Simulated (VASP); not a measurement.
# Al3Cu (R-3m) in VASP: single point with PBE

Aim: the single point of Al3Cu with PBE.

Program: VASP 6.6.1. These are calculated values, not measurements. Logs are shortened: lines on timing, memory, paths and dates and some standing lists are left out, and cuts for length are marked.

### 1 The cell of the first run

The structure is trigonal, space group R-3m (No. 166). Conventional cell: a = 2.763 Å, b = 2.763 Å, c = 27.068 Å, α = 90.00°, β = 90.00°, γ = 120.00°. Al (site symmetry 3m) has 3 Cu at 2.76 Å and 9 Al at 2.76 Å within 3.6 Å. Al (site symmetry -3m) has 12 Al at 2.76 Å within 3.6 Å. Cu (site symmetry -3m) has 6 Al at 2.76 Å and 6 Cu at 2.76 Å within 3.6 Å.

### 2 Single point, PBE

Input file INCAR:

```
SYSTEM = Al3Cu
  PREC = Accurate
  ENCUT = 520
  EDIFF = 1E-6
  ISMEAR = 0
  SIGMA = 0.1
  LREAL = .FALSE.
  LASPH = .TRUE.
  NELM = 80
  ALGO = Normal
  ISIF = 2
  LWAVE = .FALSE.
  LCHARG = .TRUE.
  GGA = PE
  LELF = .TRUE.
  LVHAR = .TRUE.
  NBANDS = 18
```

Input file KPOINTS:

```
regular mesh
0
G
  6 6 6
  0 0 0
```

Input file POSCAR:

```
Al3Cu
1.0
    1.3813179000      0.7975042600      9.0227307200
   -1.3813179000      0.7975042600      9.0227307200
    0.0000000000     -1.5950085200      9.0227307200
Al Cu
3 1
Direct
    0.7500000000      0.7500000000      0.7500000000
    0.2500000000      0.2500000000      0.2500000000
    0.5000000000      0.5000000000      0.5000000000
    0.0000000000      0.0000000000      0.0000000000
```

Potentials or basis: VASP PAW PBE potentials, release 64 (Al, Cu).

Run with:

```bash
$ cat potpaw_PBE.64/Al/POTCAR potpaw_PBE.64/Cu/POTCAR > POTCAR
$ mpirun -np 1 vasp_std > vasp.out
```

OUTCAR:

```text
SYSTEM = Al3Cu
   PREC = Accurate
   ENCUT = 520
   EDIFF = 1E-6
   ISMEAR = 0
   LREAL = .FALSE.
   LASPH = .TRUE.
   NELM = 80
   ISIF = 2
   GGA = PE

 ion  position               nearest neighbor table
   1  0.750  0.750  0.750-   3 2.76   4 2.76   3 2.76   3 2.76   4 2.76   4 2.76
   2  0.250  0.250  0.250-   4 2.76   3 2.76   4 2.76   4 2.76   3 2.76   3 2.76
   3  0.500  0.500  0.500-   2 2.76   1 2.76   2 2.76   2 2.76   1 2.76   1 2.76
   4  0.000  0.000  0.000-   1 2.76   2 2.76   1 2.76   1 2.76   2 2.76   2 2.76

  LATTYP: Found a trigonal (rhomboedric) cell.
 ALAT       =     9.1626263610
 COS(alpha) =     0.9545454545

  Lattice vectors:

 A1 = (   1.3813179000,   0.7975042600,   9.0227307200)
 A2 = (  -1.3813179000,   0.7975042600,   9.0227307200)
 A3 = (   0.0000000000,  -1.5950085200,   9.0227307200)

Analysis of symmetry for initial positions (statically):
=====================================================================
 Subroutine PRICEL returns:
 Original cell was already a primitive cell.

 Routine SETGRP: Setting up the symmetry group for a
 trigonal (rhombohedral) supercell.

 Subroutine GETGRP returns: Found 12 space group operations
 (whereof 12 operations were pure point group operations)
 out of a pool of 12 trial point group operations.

The static configuration has the point symmetry D_3d.

Analysis of symmetry for dynamics (positions and initial velocities):
=====================================================================
 Subroutine PRICEL returns:
 Original cell was already a primitive cell.

 Routine SETGRP: Setting up the symmetry group for a
 trigonal (rhombohedral) supercell.

 Subroutine GETGRP returns: Found 12 space group operations
 (whereof 12 operations were pure point group operations)
 out of a pool of 12 trial point group operations.

The dynamic configuration has the point symmetry D_3d.

 Subroutine INISYM returns: Found 12 space group operations
 (whereof 12 operations are pure point group operations),
 and found     1 'primitive' translations

----------------------------------------------------------------------------------------

                                     Primitive cell

  volume of cell :      59.6370

  direct lattice vectors                    reciprocal lattice vectors
     1.381317900  0.797504260  9.022730720     0.361973156  0.208985300  0.036943731
    -1.381317900  0.797504260  9.022730720    -0.361973156  0.208985300  0.036943731
     0.000000000 -1.595008520  9.022730720     0.000000000 -0.417970599  0.036943731

  length of vectors
     9.162626361  9.162626361  9.162626361     0.419600120  0.419600120  0.419600120

  position of ions in fractional coordinates (direct lattice)
     0.750000000  0.750000000  0.750000000
     0.250000000  0.250000000  0.250000000
     0.500000000  0.500000000  0.500000000
     0.000000000  0.000000000  0.000000000

  ion indices of the primitive-cell ions
   primitive index   ion index
                 1           1
                 2           2
                 3           3
                 4           4

----------------------------------------------------------------------------------------

 KPOINTS: regular mesh

Automatic generation of k-mesh.
 Grid dimensions read from file:
 generate k-points for:    6    6    6

 Generating k-lattice:

  Cartesian coordinates                     Fractional coordinates (reciprocal lattice)
     0.060328859  0.034830883  0.006157288     0.166666667 -0.000000000 -0.000000000
    -0.060328859  0.034830883  0.006157288    -0.000000000  0.166666667 -0.000000000
     0.000000000 -0.069661767  0.006157288    -0.000000000 -0.000000000  0.166666667

  Length of vectors
     0.069933353  0.069933353  0.069933353

  Shift w.r.t. Gamma in fractional coordinates (k-lattice)
     0.000000000  0.000000000  0.000000000

 Subroutine IBZKPT returns following result:
 ===========================================

 Found     32 irreducible k-points:

 Following reciprocal coordinates:
            Coordinates               Weight
  0.000000  0.000000  0.000000      1.000000
  0.166667  0.000000 -0.000000      6.000000
  0.333333  0.000000 -0.000000      6.000000
  0.500000 -0.000000  0.000000      3.000000
  0.166667  0.166667 -0.000000      6.000000
  0.333333  0.166667 -0.000000     12.000000
[... 16 lines left out ...]
  0.500000  0.500000  0.166667      6.000000
 -0.333333  0.500000  0.166667     12.000000
 [... further k-points ...]
   k-points           NKPTS =     32   k-points in BZ     NKDIM =     32   number of bands    NBANDS=     18
   number of dos      NEDOS =    301   number of ions     NIONS =      4
   total plane-waves  NPLWV = 343000
   dimension x,y,z NGX =    70 NGY =   70 NGZ =   70
   dimension x,y,z NGXF=   140 NGYF=  140 NGZF=  140
   ions per type =               3   1
   NGX,Y,Z   is equivalent  to a cutoff of  12.70, 12.70, 12.70 a.u.
   NGXF,Y,Z  is equivalent  to a cutoff of  25.40, 25.40, 25.40 a.u.
 SYSTEM =  Al3Cu
   PREC   = accura    normal or accurate (medium, high low for compatibility)
   ISTART =      0    job   : 0-new  1-cont  2-samecut
   ICHARG =      2    charge: 1-file 2-atom 10-const
   ISPIN  =      1    spin polarized calculation?
   LNONCOLLINEAR =      F non collinear calculations
   LSORBIT =      F    spin-orbit coupling
   LASPH  =      T    aspherical Exc in radial PAW
   ENCUT  =  520.0 eV  38.22 Ry    6.18 a.u.  17.04 17.04 17.04*2*pi/ulx,y,z
   NELM   =     80;   NELMIN=  2; NELMDL= -5     # of ELM steps
   EDIFF  = 0.1E-05   stopping-criterion for ELM
   LREAL  =      F    real-space projection
   EDIFFG = 0.1E-04   stopping-criterion for IOM
   NSW    =      0    number of steps for IOM
   IBRION =     -1    ionic relax: 0-MD 1-quasi-New 2-CG
   NFREE  =      0    steps in history (QN), initial steepest desc. (CG)
   ISIF   =      2    stress and relaxation
   ISYM   =      2    0-nonsym 1-usesym 2-fastsym
   POTIM  = 0.5000    time-step for ionic-motion
   TEBEG  =    0.0;   TEEND  =   0.0 temperature during run
   PSTRESS=    0.0 pullay stress
   NELECT =      20.0000    total number of electrons
   NUPDOWN=      -1.0000    fix difference up-down
   EMIN   =  10.00;   EMAX   =-10.00  energy-range for DOS
   EFERMI =   0.00;   METHOD = LEGACY
   ISMEAR =     0;   SIGMA  =   0.10  broadening in eV -4-tet -1-fermi 0-gaus
   EFERMI_NEDOS =   21; number of points for ismear=-14 and -15
   IALGO  =     38    algorithm
   IMIX   =      4    mixing-type and parameters
     AMIX     =   0.40;   BMIX     =  1.00
     AMIX_MAG =   1.60;   BMIX_MAG =  1.00
  volume/ion in A,a.u.               =      14.91       100.61
  Fermi-wavevector in a.u.,A,eV,Ry     =   1.137399  2.149373 17.601539  1.293677
  Thomas-Fermi vector in A             =   2.274104
   LORBIT       =      0    0 simple, 1 ext, 2 COOP (PROOUT), +10 PAW based schemes
   GGA     = PE    functional components
   LHFCALC =     F    Hartree Fock is set to
   AEXX    =    0.0000 exact exchange contribution
   IVDW    =     0    specifies the selected vdW correction
   LEPSILON=     F    determine dielectric tensor
   LRPA    =     F    only Hartree local field effects (RPA)
 non-spin polarized calculation
 Gauss-broadening in eV      SIGMA  =   0.10
  energy-cutoff  :      520.00
  volume of cell :       59.64
 maximum number of plane-waves:      1620
 NGX is ok and might be reduce to    70
   NGX = 35   NGY = 35   NGZ = 35

 number of electron      19.9999994 magnetization

 Free energy of the ion-electron system (eV)
  ---------------------------------------------------
  ext. energy  EPLUGINS =         0.00000000
  ---------------------------------------------------
  free energy    TOTEN  =       -15.10315523 eV

  energy without entropy =      -15.09293782  energy(sigma->0) =      -15.09804652

 E-fermi :   8.1140     XC(G=0): -10.7939

 val. band max:        8.0897970394   @ k =   0.5000   0.3333   0.0000
 cond. band min:       8.1548810121   @ k =   0.3333   0.1667  -0.0000
 fundamental gap:      0.0650839728
 Fermi energy:         8.1140492123

 k-point     1 :       0.0000    0.0000    0.0000
  band No.  band energies     occupation
      1      -3.1931      2.00000
      2      -1.4334      2.00000
      3      -0.3413      2.00000
      4       3.6740      2.00000
      5       4.1502      2.00000
      6       5.1585      2.00000
[... 10 lines left out ...]
     17      21.2335      0.00000
     18      21.2337      0.00000

 k-point     2 :       0.1667    0.0000   -0.0000
  band No.  band energies     occupation
      1      -2.4751      2.00000
      2      -0.7647      2.00000
      3       0.4139      2.00000
      4       4.0503      2.00000
      5       4.4269      2.00000
      6       5.0357      2.00000
[... 10 lines left out ...]
     17      18.4923      0.00000
     18      19.3219      0.00000

 k-point     3 :       0.3333    0.0000   -0.0000
  band No.  band energies     occupation
      1      -0.3526      2.00000
      2       1.2099      2.00000
      3       2.5092      2.00000
      4       4.4753      2.00000
      5       4.5734      2.00000
      6       5.1715      2.00000
[... 10 lines left out ...]
     17      16.0279      0.00000
     18      16.6176      0.00000

 k-point     4 :       0.5000   -0.0000    0.0000
  band No.  band energies     occupation
      1       2.8919      2.00000
      2       3.1855      2.00000
      3       3.5928      2.00000
      4       4.0032      2.00000
      5       4.6940      2.00000
      6       4.9182      2.00000
[... 375 lines left out ...]
      4       4.5133      2.00000
      5       4.8501      2.00000
      6       5.0567      2.00000
[... 10 lines left out ...]
     17      13.8829      0.00000
     18      16.3841      0.00000

 k-point    23 :       0.5000    0.5000    0.1667
  band No.  band energies     occupation
      1      -0.2763      2.00000
      2       0.8635      2.00000
      3       3.2274      2.00000
      4       4.0662      2.00000
      5       4.8867      2.00000
      6       5.1975      2.00000
[... 10 lines left out ...]
     17      16.9732      0.00000
     18      17.0895      0.00000

 k-point    24 :      -0.3333    0.5000    0.1667
  band No.  band energies     occupation
      1       1.7880      2.00000
      2       2.7745      2.00000
      3       4.1370      2.00000
      4       4.4800      2.00000
      5       5.0011      2.00000
      6       5.1006      2.00000
[... 10 lines left out ...]
     17      13.7019      0.00000
     18      14.2871      0.00000

 [... further k-points ...]

------------------------ aborting loop because EDIFF is reached ----------------------------------------

  FORCE on cell =-STRESS in cart. coord.  units (eV):
  Direction    XX          YY          ZZ          XY          YZ          ZX
  --------------------------------------------------------------------------------------
  -------------------------------------------------------------------------------------
  Total        1.7005694      1.7005693     -1.4385387      0.0000000     -0.0000000      0.0000000
  in kB       45.6866204     45.6866202    -38.6470386      0.0000000     -0.0000000      0.0000000
  external PRESSURE =      17.5754007 kB  Pullay stress =       0.0000000 kB

 VOLUME and BASIS-vectors are now :
 -----------------------------------------------------------------------------
  energy-cutoff  :      520.00
  volume of cell :       59.64
      direct lattice vectors                 reciprocal lattice vectors
     1.381317900  0.797504260  9.022730720     0.361973156  0.208985300  0.036943731
    -1.381317900  0.797504260  9.022730720    -0.361973156  0.208985300  0.036943731
     0.000000000 -1.595008520  9.022730720     0.000000000 -0.417970599  0.036943731

 POSITION                                       TOTAL-FORCE (eV/Angst)
 -----------------------------------------------------------------------------------
      0.00000      0.00000     20.30114        -0.000000     -0.000000     -0.816719
      0.00000      0.00000      6.76705        -0.000000      0.000000      0.816719
      0.00000      0.00000     13.53410         0.000000     -0.000000      0.000000
      0.00000      0.00000      0.00000        -0.000000     -0.000000      0.000000
 -----------------------------------------------------------------------------------
    total drift:                               -0.000000     -0.000000      0.000000

  FREE ENERGIE OF THE ION-ELECTRON SYSTEM (eV)
  ---------------------------------------------------
  free  energy   TOTEN  =       -15.1031552291 eV

  energy  without entropy=      -15.0929378191  energy(sigma->0) =      -15.09804652
```

Wall time 15 min (1 thread of Intel Xeon Platinum 8488C (Sapphire Rapids), shared host); peak memory 0.66 GiB.

What came out:

```yaml
Free_energy: -15.1032 eV
Pressure: 1.8 GPa
Largest_force: 0.817 eV/Å
Band_gap_on_the_k_mesh: zero (band 10 reaches 10.19 eV, above the bottom of band 11 at 7.33 eV)
```

Forces on the atoms (eV/Å):
```
Al   0.000  0.000 -0.817
Al   0.000  0.000  0.817
Al   0.000  0.000  0.000
Cu   0.000  0.000  0.000
```

Caveat: the k points lie up to 0.44 Å⁻¹ apart.
